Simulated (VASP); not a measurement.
# SnO (P2_1/m) in VASP: further runs

SnO is run at these levels: PBE; tasks: single point.

Program: VASP 6.6.1. These are calculated values, not measurements. Logs are shortened: lines on timing, memory, paths and dates and some standing lists are left out, and cuts for length are marked.

### Step 1. The cell of the first run

Symmetry: P2_1/m, No. 11, monoclinic system. The conventional cell has a = 4.022 Å, b = 4.022 Å, c = 5.072 Å, α = 90.00°, β = 90.00°, γ = 90.00°. Sn (site symmetry m) has 4 O at 2.22 to 2.42 Å within 2.9 Å. Within 2.9 Å of O (site symmetry m) lie 4 Sn at 2.22 to 2.42 Å and 4 O at 2.82 to 2.86 Å.

### Step 2. Single point, PBE (atoms displaced along a vibrational mode, the cell strained)

Contents of INCAR:

```
  PREC = Accurate
  ENCUT = 520
  EDIFF = 1E-6
  ISMEAR = 0
  SIGMA = 0.05
  LREAL = False
  LASPH = True
  NELM = 100
  ALGO = Normal
  ISIF = 2
  LWAVE = False
  LCHARG = True
  GGA = PE
  LELF = True
  LVHAR = True
  NBANDS = 28
```

Contents of KPOINTS:

```
regular mesh
0
Gamma
  10 10 8
```

Contents of POSCAR:

```
SnO
1.0
    4.0218442651      0.0000000000      0.0000000000
    0.0000000000      4.0218442651      0.0000000000
    0.0000000000      0.0000000000      5.0719346970
Sn O
2 2
Direct
   -0.0323234793      0.5000000000      0.2284856918
    0.5323234793      0.0000000000      0.7715143082
    0.0034824310      0.0000000000      0.0000000000
    0.4965175690      0.5000000000      0.0000000000
```

Potentials or basis: VASP PAW PBE potentials, release 64 (Sn_d, O).

Started as:

```
cat potpaw_PBE.64/Sn_d/POTCAR potpaw_PBE.64/O/POTCAR > POTCAR
mpirun -np 1 vasp_std > vasp.out
```

OUTCAR:

```text
PREC = Accurate
   ENCUT = 520
   EDIFF = 1E-6
   ISMEAR = 0
   LREAL = False
   LASPH = True
   NELM = 100
   ISIF = 2
   GGA = PE

 ion  position               nearest neighbor table
   1  0.968  0.500  0.228-   4 2.22   3 2.33   3 2.33   4 2.42   2 3.53   2 3.53
   2  0.532  0.000  0.772-   3 2.22   4 2.33   4 2.33   3 2.42   1 3.53   1 3.53
   3  0.003  0.000  0.000-   2 2.22   1 2.33   1 2.33   2 2.42
   4  0.497  0.500  0.000-   1 2.22   2 2.33   2 2.33   1 2.42

  LATTYP: Found a simple tetragonal cell.
 ALAT       =     4.0218442651
 C/A-ratio  =     1.2610967414

  Lattice vectors:

 A1 = (   4.0218442651,   0.0000000000,   0.0000000000)
 A2 = (   0.0000000000,   4.0218442651,   0.0000000000)
 A3 = (   0.0000000000,   0.0000000000,   5.0719346970)

Analysis of symmetry for initial positions (statically):
=====================================================================
 Subroutine PRICEL returns:
 Original cell was already a primitive cell.

 Routine SETGRP: Setting up the symmetry group for a
 simple tetragonal supercell.

 Subroutine GETGRP returns: Found  4 space group operations
 (whereof  2 operations were pure point group operations)
 out of a pool of 16 trial point group operations.

The static configuration has the point symmetry C_1h.
 The point group associated with its full space group is C_2h.

Analysis of symmetry for dynamics (positions and initial velocities):
=====================================================================
 Subroutine PRICEL returns:
 Original cell was already a primitive cell.

 Routine SETGRP: Setting up the symmetry group for a
 simple tetragonal supercell.

 Subroutine GETGRP returns: Found  4 space group operations
 (whereof  2 operations were pure point group operations)
 out of a pool of 16 trial point group operations.

The dynamic configuration has the point symmetry C_1h.
 The point group associated with its full space group is C_2h.

 Subroutine INISYM returns: Found  4 space group operations
 (whereof  2 operations are pure point group operations),
 and found     1 'primitive' translations

----------------------------------------------------------------------------------------

                                     Primitive cell

  volume of cell :      82.0397

  direct lattice vectors                    reciprocal lattice vectors
     4.021844265  0.000000000  0.000000000     0.248642149  0.000000000  0.000000000
     0.000000000  4.021844265  0.000000000     0.000000000  0.248642149  0.000000000
     0.000000000  0.000000000  5.071934697     0.000000000  0.000000000  0.197163422

  length of vectors
     4.021844265  4.021844265  5.071934697     0.248642149  0.248642149  0.197163422

  position of ions in fractional coordinates (direct lattice)
     0.967676521  0.500000000  0.228485692
     0.532323479  0.000000000  0.771514308
     0.003482431  0.000000000  0.000000000
     0.496517569  0.500000000  0.000000000

  ion indices of the primitive-cell ions
   primitive index   ion index
                 1           1
                 2           2
                 3           3
                 4           4

----------------------------------------------------------------------------------------

 KPOINTS: regular mesh

Automatic generation of k-mesh.
 Grid dimensions read from file:
 generate k-points for:   10   10    8

 Generating k-lattice:

  Cartesian coordinates                     Fractional coordinates (reciprocal lattice)
     0.024864215  0.000000000  0.000000000     0.100000000  0.000000000  0.000000000
     0.000000000  0.024864215  0.000000000     0.000000000  0.100000000  0.000000000
     0.000000000  0.000000000  0.024645428     0.000000000  0.000000000  0.125000000

  Length of vectors
     0.024864215  0.024864215  0.024645428

  Shift w.r.t. Gamma in fractional coordinates (k-lattice)
     0.000000000  0.000000000  0.000000000

 Subroutine IBZKPT returns following result:
 ===========================================

 Found    252 irreducible k-points:

 Following reciprocal coordinates:
            Coordinates               Weight
  0.000000  0.000000  0.000000      1.000000
  0.100000  0.000000  0.000000      2.000000
  0.000000  0.100000  0.000000      2.000000
  0.200000  0.000000  0.000000      2.000000
  0.000000  0.200000  0.000000      2.000000
  0.300000  0.000000  0.000000      2.000000
[... 16 lines left out ...]
 -0.200000  0.300000  0.000000      4.000000
  0.400000  0.200000  0.000000      4.000000
 [... further k-points ...]
   k-points           NKPTS =    252   k-points in BZ     NKDIM =    252   number of bands    NBANDS=     28
   number of dos      NEDOS =    301   number of ions     NIONS =      4
   total plane-waves  NPLWV =  36000
   dimension x,y,z NGX =    30 NGY =   30 NGZ =   40
   dimension x,y,z NGXF=    60 NGYF=   60 NGZF=   80
   ions per type =               2   2
   NGX,Y,Z   is equivalent  to a cutoff of  12.40, 12.40, 13.11 a.u.
   NGXF,Y,Z  is equivalent  to a cutoff of  24.80, 24.80, 26.22 a.u.
 SYSTEM =  unknown system
   PREC   = accura    normal or accurate (medium, high low for compatibility)
   ISTART =      0    job   : 0-new  1-cont  2-samecut
   ICHARG =      2    charge: 1-file 2-atom 10-const
   ISPIN  =      1    spin polarized calculation?
   LNONCOLLINEAR =      F non collinear calculations
   LSORBIT =      F    spin-orbit coupling
   LASPH  =      T    aspherical Exc in radial PAW
   ENCUT  =  520.0 eV  38.22 Ry    6.18 a.u.   7.48  7.48  9.43*2*pi/ulx,y,z
   NELM   =    100;   NELMIN=  2; NELMDL= -5     # of ELM steps
   EDIFF  = 0.1E-05   stopping-criterion for ELM
   LREAL  =      F    real-space projection
   EDIFFG = 0.1E-04   stopping-criterion for IOM
   NSW    =      0    number of steps for IOM
   IBRION =     -1    ionic relax: 0-MD 1-quasi-New 2-CG
   NFREE  =      0    steps in history (QN), initial steepest desc. (CG)
   ISIF   =      2    stress and relaxation
   ISYM   =      2    0-nonsym 1-usesym 2-fastsym
   POTIM  = 0.5000    time-step for ionic-motion
   TEBEG  =    0.0;   TEEND  =   0.0 temperature during run
   PSTRESS=    0.0 pullay stress
   NELECT =      40.0000    total number of electrons
   NUPDOWN=      -1.0000    fix difference up-down
   EMIN   =  10.00;   EMAX   =-10.00  energy-range for DOS
   EFERMI =   0.00;   METHOD = LEGACY
   ISMEAR =     0;   SIGMA  =   0.05  broadening in eV -4-tet -1-fermi 0-gaus
   EFERMI_NEDOS =   21; number of points for ismear=-14 and -15
   IALGO  =     38    algorithm
   IMIX   =      4    mixing-type and parameters
     AMIX     =   0.40;   BMIX     =  1.00
     AMIX_MAG =   1.60;   BMIX_MAG =  1.00
  volume/ion in A,a.u.               =      20.51       138.41
  Fermi-wavevector in a.u.,A,eV,Ry     =   1.288507  2.434925 22.589076  1.660250
  Thomas-Fermi vector in A             =   2.420457
   LORBIT       =      0    0 simple, 1 ext, 2 COOP (PROOUT), +10 PAW based schemes
   GGA     = PE    functional components
   LHFCALC =     F    Hartree Fock is set to
   AEXX    =    0.0000 exact exchange contribution
   IVDW    =     0    specifies the selected vdW correction
   LEPSILON=     F    determine dielectric tensor
   LRPA    =     F    only Hartree local field effects (RPA)
 non-spin polarized calculation
 Gauss-broadening in eV      SIGMA  =   0.05
  energy-cutoff  :      520.00
  volume of cell :       82.04
 maximum number of plane-waves:      2235
 NGX is ok and might be reduce to    30

 number of electron      40.0000014 magnetization

 Free energy of the ion-electron system (eV)
  ---------------------------------------------------
  ext. energy  EPLUGINS =         0.00000000
  ---------------------------------------------------
  free energy    TOTEN  =       -22.53846673 eV

  energy without entropy =      -22.53846673  energy(sigma->0) =      -22.53846673

 E-fermi :   5.1622     XC(G=0):  -9.4400

 val. band max:        4.9601941957   @ k =   0.1000   0.1000   0.0000
 cond. band min:       5.8273352840   @ k =   0.5000   0.5000   0.0000
 fundamental gap:      0.8671410882
 Fermi energy:         5.1621594117

 k-point     1 :       0.0000    0.0000    0.0000
  band No.  band energies     occupation
      1     -16.3415      2.00000
      2     -16.1121      2.00000
      3     -16.1003      2.00000
      4     -16.0748      2.00000
      5     -16.0671      2.00000
      6     -16.0664      2.00000
[... 20 lines left out ...]
     27      12.0610      0.00000
     28      12.6599      0.00000

 k-point     2 :       0.1000    0.0000    0.0000
  band No.  band energies     occupation
      1     -16.3374      2.00000
      2     -16.1138      2.00000
      3     -16.0994      2.00000
      4     -16.0720      2.00000
      5     -16.0671      2.00000
      6     -16.0667      2.00000
[... 20 lines left out ...]
     27      12.1662      0.00000
     28      13.2505      0.00000

 k-point     3 :       0.0000    0.1000    0.0000
  band No.  band energies     occupation
      1     -16.3373      2.00000
      2     -16.1118      2.00000
      3     -16.0988      2.00000
      4     -16.0804      2.00000
      5     -16.0676      2.00000
      6     -16.0654      2.00000
[... 20 lines left out ...]
     27      12.2643      0.00000
     28      13.1809      0.00000

 k-point     4 :       0.2000    0.0000    0.0000
  band No.  band energies     occupation
      1     -16.3259      2.00000
      2     -16.1244      2.00000
      3     -16.0969      2.00000
      4     -16.0717      2.00000
      5     -16.0689      2.00000
      6     -16.0647      2.00000
[... 578 lines left out ...]
     27      13.1327      0.00000
     28      13.4780      0.00000

 k-point    23 :      -0.2000    0.3000    0.0000
  band No.  band energies     occupation
      1     -16.3028      2.00000
      2     -16.1878      2.00000
      3     -16.0907      2.00000
      4     -16.0801      2.00000
      5     -16.0723      2.00000
      6     -16.0623      2.00000
[... 20 lines left out ...]
     27      13.1986      0.00000
     28      13.4537      0.00000

 k-point    24 :       0.4000    0.2000    0.0000
  band No.  band energies     occupation
      1     -16.2895      2.00000
      2     -16.2175      2.00000
      3     -16.0878      2.00000
      4     -16.0826      2.00000
      5     -16.0699      2.00000
      6     -16.0533      2.00000
[... 20 lines left out ...]
     27      12.7183      0.00000
     28      13.2756      0.00000

 [... further k-points ...]
[... 5 lines left out ...]
  --------------------------------------------------------------------------------------
  -------------------------------------------------------------------------------------
  Total       -3.0226640     -3.3720559     -1.3933012      0.0000000      0.0000000      0.8880757
  in kB      -59.0304781    -65.8538533    -27.2101810      0.0000000      0.0000000     17.3434872
  external PRESSURE =     -50.6981708 kB  Pullay stress =       0.0000000 kB

 VOLUME and BASIS-vectors are now :
 -----------------------------------------------------------------------------
  energy-cutoff  :      520.00
  volume of cell :       82.04
      direct lattice vectors                 reciprocal lattice vectors
     4.021844265  0.000000000  0.000000000     0.248642149  0.000000000  0.000000000
     0.000000000  4.021844265  0.000000000     0.000000000  0.248642149  0.000000000
     0.000000000  0.000000000  5.071934697     0.000000000  0.000000000  0.197163422

 POSITION                                       TOTAL-FORCE (eV/Angst)
 -----------------------------------------------------------------------------------
      3.89184      2.01092      1.15886         0.416434      0.000000     -0.547006
      2.14092      0.00000      3.91307        -0.416434      0.000000      0.547006
      0.01401      0.00000      0.00000        -0.179065      0.000000      0.080655
      1.99692      2.01092      0.00000         0.179065      0.000000     -0.080655
 -----------------------------------------------------------------------------------
    total drift:                                0.000000      0.000000     -0.000000

  FREE ENERGIE OF THE ION-ELECTRON SYSTEM (eV)
  ---------------------------------------------------
  free  energy   TOTEN  =       -22.5384667339 eV

  energy  without entropy=      -22.5384667339  energy(sigma->0) =      -22.53846673
```

It took 13 min on 1 thread of AMD EPYC 7R13, shared host; peak memory 0.53 GiB.

Results:

```
Free energy            : -22.5385 eV
Pressure               : -5.1 GPa
Largest force          : 0.687 eV/Å
Band gap on the k mesh : 0.87 eV (least direct gap 1.84 eV)
```

Forces on the atoms (eV/Å):
```
Sn   0.416  0.000 -0.547
Sn  -0.416  0.000  0.547
O   -0.179  0.000  0.081
O    0.179  0.000 -0.081
```

Stress tensor (GPa, compression positive):
```
-5.90  0.00  1.73
 0.00 -6.59  0.00
 1.73  0.00 -2.72
```

Caveat: the cell differs from its parent crystal (atoms displaced along a vibrational mode, the cell strained); the cell stands under tension; spin-orbit coupling is left out, which moves the levels of the heavy elements. A k mesh can miss the band edges.

(Continued in part 2 of 2.)
